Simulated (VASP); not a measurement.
# Ru (P6/mmm) in VASP: a series of runs

Runs on Ru. Level: r2SCAN. Tasks: single point.

Program: VASP 6.6.1. These are calculated values, not measurements. Logs are shortened: lines on timing, memory, paths and dates and some standing lists are left out, and cuts for length are marked.

**1. The cell of the first run**

It takes space group P6/mmm (No. 191, hexagonal). Conventional cell: a = 4.350 Å, b = 4.350 Å, c = 2.734 Å, α = 90.00°, β = 90.00°, γ = 120.00°. Ru (site symmetry 6/mmm) has 14 Ru at 2.73 to 2.86 Å within 3.6 Å. Ru (site symmetry -6m2) has 11 Ru at 2.51 to 2.86 Å within 3.3 Å.

This isn't the form of Ru at room conditions, which is hcp.

**2. Single point, r2SCAN (14.94 Å³/atom)**

Input file POSCAR:

```
Ru
1.0
    4.3499541272      0.0000000000      0.0000000000
   -2.1749770636      3.7671707794      0.0000000000
    0.0000000000      0.0000000000      2.7344271667
Ru
3
Direct
    0.0000000000      0.0000000000      0.0000000000
    0.3333333333      0.6666666667      0.5000000000
    0.6666666667      0.3333333333      0.5000000000
```

Input file INCAR.step1:

```
ALGO     = Normal         # electronic algorithm
EDIFF    = 1E-4           # SCF threshold, eV
ENCUT    = 520            # plane-wave cutoff, eV
GGA      = PE             # functional
ISMEAR   = -1             # smearing method
LASPH    = True           # aspherical terms in the spheres
LCHARG   = False          # write CHGCAR
LREAL    = False          # projectors in reciprocal space
LWAVE    = True           # write WAVECAR
NBANDS   = 28             # bands
NELM     = 80             # most SCF steps
PREC     = Accurate       # precision mode
SIGMA    = 0.1            # smearing width, eV
```

Input file INCAR.step2:

```
ALGO     = Normal         # electronic algorithm
EDIFF    = 1E-6           # SCF threshold, eV
ENCUT    = 520            # plane-wave cutoff, eV
ISIF     = 2              # what is computed and relaxed
ISMEAR   = -1             # smearing method
ISTART   = 1            
LASPH    = True           # aspherical terms in the spheres
LCHARG   = False          # write CHGCAR
LMIXTAU  = True         
LREAL    = False          # projectors in reciprocal space
LWAVE    = False          # write WAVECAR
METAGGA  = R2SCAN         # meta-GGA
NBANDS   = 28             # bands
NELM     = 80             # most SCF steps
PREC     = Accurate       # precision mode
SIGMA    = 0.1            # smearing width, eV
```

Input file KPOINTS:

```
k-points
0
Gamma
  10 10 13
```

Potentials or basis: VASP PAW PBE potentials, release 64 (Ru_pv).

Run with:

```bash
$ cat potpaw_PBE.64/Ru_pv/POTCAR > POTCAR
$ cp INCAR.step1 INCAR
$ mpirun -np 1 vasp_std > vasp.out
$ cp INCAR.step2 INCAR
$ mpirun -np 1 vasp_std > vasp.out
```

OUTCAR:

```text
EDIFF = 1E-6
   ENCUT = 520
   ISIF = 2
   ISMEAR = -1
   ISTART = 1
   LASPH = True
   LREAL = False
   METAGGA = R2SCAN
   NELM = 80
   PREC = Accurate

 ion  position               nearest neighbor table
   1  0.000  0.000  0.000-   2 2.86   3 2.86   2 2.86   3 2.86   2 2.86   2 2.86   3 2.86   3 2.86
                             3 2.86   3 2.86   2 2.86   2 2.86
   2  0.333  0.667  0.500-   3 2.51   3 2.51   3 2.51   1 2.86   1 2.86   1 2.86   1 2.86   1 2.86
                             1 2.86
   3  0.667  0.333  0.500-   2 2.51   2 2.51   2 2.51   1 2.86   1 2.86   1 2.86   1 2.86   1 2.86
                             1 2.86

  LATTYP: Found a hexagonal cell.
 ALAT       =     4.3499541272
 C/A-ratio  =     0.6286105754

  Lattice vectors:

 A1 = (   4.3499541272,   0.0000000000,   0.0000000000)
 A2 = (  -2.1749770636,   3.7671707794,   0.0000000000)
 A3 = (   0.0000000000,   0.0000000000,   2.7344271667)

Analysis of symmetry for initial positions (statically):
=====================================================================
 Subroutine PRICEL returns:
 Original cell was already a primitive cell.

 Routine SETGRP: Setting up the symmetry group for a
 hexagonal supercell.

 Subroutine GETGRP returns: Found 24 space group operations
 (whereof 24 operations were pure point group operations)
 out of a pool of 24 trial point group operations.

The static configuration has the point symmetry D_6h.

Analysis of symmetry for dynamics (positions and initial velocities):
=====================================================================
 Subroutine PRICEL returns:
 Original cell was already a primitive cell.

 Routine SETGRP: Setting up the symmetry group for a
 hexagonal supercell.

 Subroutine GETGRP returns: Found 24 space group operations
 (whereof 24 operations were pure point group operations)
 out of a pool of 24 trial point group operations.

The dynamic configuration has the point symmetry D_6h.

 Subroutine INISYM returns: Found 24 space group operations
 (whereof 24 operations are pure point group operations),
 and found     1 'primitive' translations

----------------------------------------------------------------------------------------

                                     Primitive cell

  volume of cell :      44.8091

  direct lattice vectors                    reciprocal lattice vectors
     4.349954127  0.000000000  0.000000000     0.229887482  0.132725599  0.000000000
    -2.174977064  3.767170779  0.000000000     0.000000000  0.265451199  0.000000000
     0.000000000  0.000000000  2.734427167     0.000000000  0.000000000  0.365707309

  length of vectors
     4.349954127  4.349954127  2.734427167     0.265451199  0.265451199  0.365707309

  position of ions in fractional coordinates (direct lattice)
     0.000000000  0.000000000  0.000000000
     0.333333333  0.666666667  0.500000000
     0.666666667  0.333333333  0.500000000

  ion indices of the primitive-cell ions
   primitive index   ion index
                 1           1
                 2           2
                 3           3

----------------------------------------------------------------------------------------

 KPOINTS: k-points

Automatic generation of k-mesh.
 Grid dimensions read from file:
 generate k-points for:   10   10   13

 Generating k-lattice:

  Cartesian coordinates                     Fractional coordinates (reciprocal lattice)
     0.022988748  0.013272560  0.000000000     0.100000000  0.000000000  0.000000000
     0.000000000  0.026545120  0.000000000     0.000000000  0.100000000  0.000000000
     0.000000000  0.000000000  0.028131331     0.000000000  0.000000000  0.076923077

  Length of vectors
     0.026545120  0.026545120  0.028131331

  Shift w.r.t. Gamma in fractional coordinates (k-lattice)
     0.000000000  0.000000000  0.000000000

 Subroutine IBZKPT returns following result:
 ===========================================

 Found     98 irreducible k-points:

 Following reciprocal coordinates:
            Coordinates               Weight
  0.000000  0.000000  0.000000      1.000000
  0.100000  0.000000  0.000000      6.000000
  0.200000  0.000000  0.000000      6.000000
  0.300000 -0.000000  0.000000      6.000000
  0.400000  0.000000  0.000000      6.000000
  0.500000  0.000000  0.000000      3.000000
[... 16 lines left out ...]
  0.300000  0.100000  0.076923     24.000000
  0.400000  0.100000  0.076923     24.000000
 [... further k-points ...]
   k-points           NKPTS =     98   k-points in BZ     NKDIM =     98   number of bands    NBANDS=     28
   number of dos      NEDOS =    301   number of ions     NIONS =      3
   total plane-waves  NPLWV =  20480
   dimension x,y,z NGX =    32 NGY =   32 NGZ =   20
   dimension x,y,z NGXF=    64 NGYF=   64 NGZF=   40
   ions per type =               3
   NGX,Y,Z   is equivalent  to a cutoff of  12.23, 12.23, 12.16 a.u.
   NGXF,Y,Z  is equivalent  to a cutoff of  24.46, 24.46, 24.32 a.u.
 SYSTEM =  unknown system
   PREC   = accura    normal or accurate (medium, high low for compatibility)
   ISTART =      1    job   : 0-new  1-cont  2-samecut
   ICHARG =      0    charge: 1-file 2-atom 10-const
   ISPIN  =      1    spin polarized calculation?
   LNONCOLLINEAR =      F non collinear calculations
   LSORBIT =      F    spin-orbit coupling
   LASPH  =      T    aspherical Exc in radial PAW
   ENCUT  =  520.0 eV  38.22 Ry    6.18 a.u.   8.09  8.09  5.08*2*pi/ulx,y,z
   NELM   =     80;   NELMIN=  2; NELMDL=  0     # of ELM steps
   EDIFF  = 0.1E-05   stopping-criterion for ELM
   LREAL  =      F    real-space projection
   EDIFFG = 0.1E-04   stopping-criterion for IOM
   NSW    =      0    number of steps for IOM
   IBRION =     -1    ionic relax: 0-MD 1-quasi-New 2-CG
   NFREE  =      0    steps in history (QN), initial steepest desc. (CG)
   ISIF   =      2    stress and relaxation
   ISYM   =      2    0-nonsym 1-usesym 2-fastsym
   POTIM  = 0.5000    time-step for ionic-motion
   TEBEG  =    0.0;   TEEND  =   0.0 temperature during run
   PSTRESS=    0.0 pullay stress
   NELECT =      42.0000    total number of electrons
   NUPDOWN=      -1.0000    fix difference up-down
   EMIN   =  10.00;   EMAX   =-10.00  energy-range for DOS
   EFERMI =   0.00;   METHOD = LEGACY
   ISMEAR =    -1;   SIGMA  =   0.10  broadening in eV -4-tet -1-fermi 0-gaus
   EFERMI_NEDOS =   21; number of points for ismear=-14 and -15
   IALGO  =     38    algorithm
   IMIX   =      4    mixing-type and parameters
     AMIX     =   0.40;   BMIX     =  1.00
     AMIX_MAG =   1.60;   BMIX_MAG =  1.00
  volume/ion in A,a.u.               =      14.94       100.80
  Fermi-wavevector in a.u.,A,eV,Ry     =   1.602147  3.027620 34.924474  2.566876
  Thomas-Fermi vector in A             =   2.699014
   LORBIT       =      0    0 simple, 1 ext, 2 COOP (PROOUT), +10 PAW based schemes
   METAGGA = R2SCAN    functional components
   LHFCALC =     F    Hartree Fock is set to
   AEXX    =    0.0000 exact exchange contribution
   IVDW    =     0    specifies the selected vdW correction
   LEPSILON=     F    determine dielectric tensor
   LRPA    =     F    only Hartree local field effects (RPA)
 non-spin polarized calculation
  energy-cutoff  :      520.00
  volume of cell :       44.81
 maximum number of plane-waves:      1224
   NGX = 17   NGY = 17   NGZ = 11

 number of electron      42.0000010 magnetization

 Free energy of the ion-electron system (eV)
  ---------------------------------------------------
  ext. energy  EPLUGINS =         0.00000000
  ---------------------------------------------------
  free energy    TOTEN  =       -75.34015315 eV

  energy without entropy =      -75.21861983  energy(sigma->0) =      -75.27938649

 E-fermi :  11.2331     XC(G=0): -14.7104

 val. band max:       11.2272025784   @ k =   0.1000   0.0000   0.2308
 cond. band min:      11.2388353068   @ k =   0.4000   0.2000   0.3846
 fundamental gap:      0.0116327284
 Fermi energy:        11.2330980271

 k-point     1 :       0.0000    0.0000    0.0000
  band No.  band energies     occupation
      1     -33.5821      2.00000
      2     -33.5821      2.00000
      3     -33.2006      2.00000
      4     -33.2006      2.00000
      5     -32.9792      2.00000
      6     -32.7684      2.00000
[... 20 lines left out ...]
     27      20.1432      0.00000
     28      20.4013      0.00000

 k-point     2 :       0.1000    0.0000    0.0000
  band No.  band energies     occupation
      1     -33.6025      2.00000
      2     -33.5834      2.00000
      3     -33.1750      2.00000
      4     -33.1698      2.00000
      5     -32.9730      2.00000
      6     -32.7719      2.00000
[... 20 lines left out ...]
     27      18.7546      0.00000
     28      19.5707      0.00000

 k-point     3 :       0.2000    0.0000    0.0000
  band No.  band energies     occupation
      1     -33.6476      2.00000
      2     -33.5728      2.00000
      3     -33.1148      2.00000
      4     -33.0969      2.00000
      5     -32.9552      2.00000
      6     -32.8323      2.00000
[... 20 lines left out ...]
     27      17.1423      0.00000
     28      19.5790      0.00000

 k-point     4 :       0.3000   -0.0000    0.0000
  band No.  band energies     occupation
      1     -33.6930      2.00000
      2     -33.5312      2.00000
      3     -33.0457      2.00000
      4     -33.0204      2.00000
      5     -32.9535      2.00000
      6     -32.9282      2.00000
[... 20 lines left out ...]
     27      15.5916      0.00000
     28      19.5835      0.00000

 k-point     5 :       0.4000    0.0000    0.0000
  band No.  band energies     occupation
      1     -33.7246      2.00000
      2     -33.4589      2.00000
      3     -33.0964      2.00000
      4     -32.9875      2.00000
      5     -32.9525      2.00000
      6     -32.8967      2.00000
[... 20 lines left out ...]
     27      14.1248      0.00000
     28      19.5742      0.00000

 k-point     6 :       0.5000    0.0000    0.0000
  band No.  band energies     occupation
      1     -33.7358      2.00000
      2     -33.4059      2.00000
      3     -33.1714      2.00000
      4     -32.9624      2.00000
      5     -32.9314      2.00000
      6     -32.8748      2.00000
[... 463 lines left out ...]
      5     -32.9845      2.00000
      6     -32.8197      2.00000
[... 20 lines left out ...]
     27      17.5088      0.00000
     28      19.5834      0.00000

 k-point    22 :       0.2000    0.1000    0.0769
  band No.  band energies     occupation
      1     -33.6623      2.00000
      2     -33.5555      2.00000
      3     -33.0626      2.00000
      4     -33.0544      2.00000
      5     -32.9570      2.00000
      6     -32.9196      2.00000
[... 20 lines left out ...]
     27      16.1527      0.00000
     28      19.5744      0.00000

 k-point    23 :       0.3000    0.1000    0.0769
  band No.  band energies     occupation
      1     -33.6950      2.00000
      2     -33.5002      2.00000
      3     -33.0595      2.00000
      4     -33.0034      2.00000
      5     -32.9851      2.00000
      6     -32.9197      2.00000
[... 20 lines left out ...]
     27      14.8615      0.00000
     28      19.5763      0.00000

 k-point    24 :       0.4000    0.1000    0.0769
  band No.  band energies     occupation
      1     -33.7137      2.00000
      2     -33.4277      2.00000
      3     -33.1707      2.00000
      4     -32.9649      2.00000
      5     -32.9543      2.00000
      6     -32.8868      2.00000
[... 20 lines left out ...]
     27      13.7393      0.00000
     28      19.5716      0.00000

 [... further k-points ...]
[... 5 lines left out ...]
  --------------------------------------------------------------------------------------
  -------------------------------------------------------------------------------------
  Total       -5.6839748     -5.6839748     -4.8703620      0.0000000      0.0000000      0.0000000
  in kB     -203.2340079   -203.2340079   -174.1427830      0.0000000      0.0000000      0.0000000
  external PRESSURE =    -193.5369329 kB  Pullay stress =       0.0000000 kB

 VOLUME and BASIS-vectors are now :
 -----------------------------------------------------------------------------
  energy-cutoff  :      520.00
  volume of cell :       44.81
      direct lattice vectors                 reciprocal lattice vectors
     4.349954127  0.000000000  0.000000000     0.229887482  0.132725599  0.000000000
    -2.174977064  3.767170779  0.000000000     0.000000000  0.265451199  0.000000000
     0.000000000  0.000000000  2.734427167     0.000000000  0.000000000  0.365707309

 POSITION                                       TOTAL-FORCE (eV/Angst)
 -----------------------------------------------------------------------------------
      0.00000      0.00000      0.00000        -0.000000      0.000000      0.000000
     -0.00000      2.51145      1.36721        -0.000000      0.000000      0.000000
      2.17498      1.25572      1.36721         0.000000      0.000000      0.000000
 -----------------------------------------------------------------------------------
    total drift:                               -0.000000      0.000000      0.000000

  FREE ENERGIE OF THE ION-ELECTRON SYSTEM (eV)
  ---------------------------------------------------
  free  energy   TOTEN  =       -75.3401531527 eV

  energy  without entropy=      -75.2186198307  energy(sigma->0) =      -75.27938649
```

Wall time 5.5 min (1 thread of AMD EPYC 7R43 (Zen 3), shared host); peak memory 0.18 GiB.

Results:

- Free energy: -75.3402 eV
- Pressure: -19.4 GPa
- Band gap on the k mesh: zero (bands 21 and 22 overlap by 2.18 eV)

Stress tensor (GPa, compression positive):
```
-20.32   0.00   0.00
  0.00 -20.32   0.00
  0.00   0.00 -17.41
```

Levels at points of the mesh, in eV from the Fermi level:
| k point | band 17 | band 18 | band 19 | band 20 | band 21 | band 22 | band 23 | band 24 | band 25 | band 26 |
| --- | --- | --- | --- | --- | --- | --- | --- | --- | --- | --- |
| (0.00, 0.00, 0.00) | -2.64 | -2.00 | -2.00 | -1.32 | -1.32 | -1.23 | -1.23 | 1.54 | 1.54 | 8.45 |
| (0.50, 0.00, 0.00) | -2.41 | -2.37 | -1.08 | -1.01 | 0.35 | 0.73 | 0.76 | 0.78 | 1.23 | 1.34 |

Caveat: the cell stands under tension; the PAW data sets were made with another functional, which shifts forces and pressure a little.

(Part 1 of 2 ends here.)
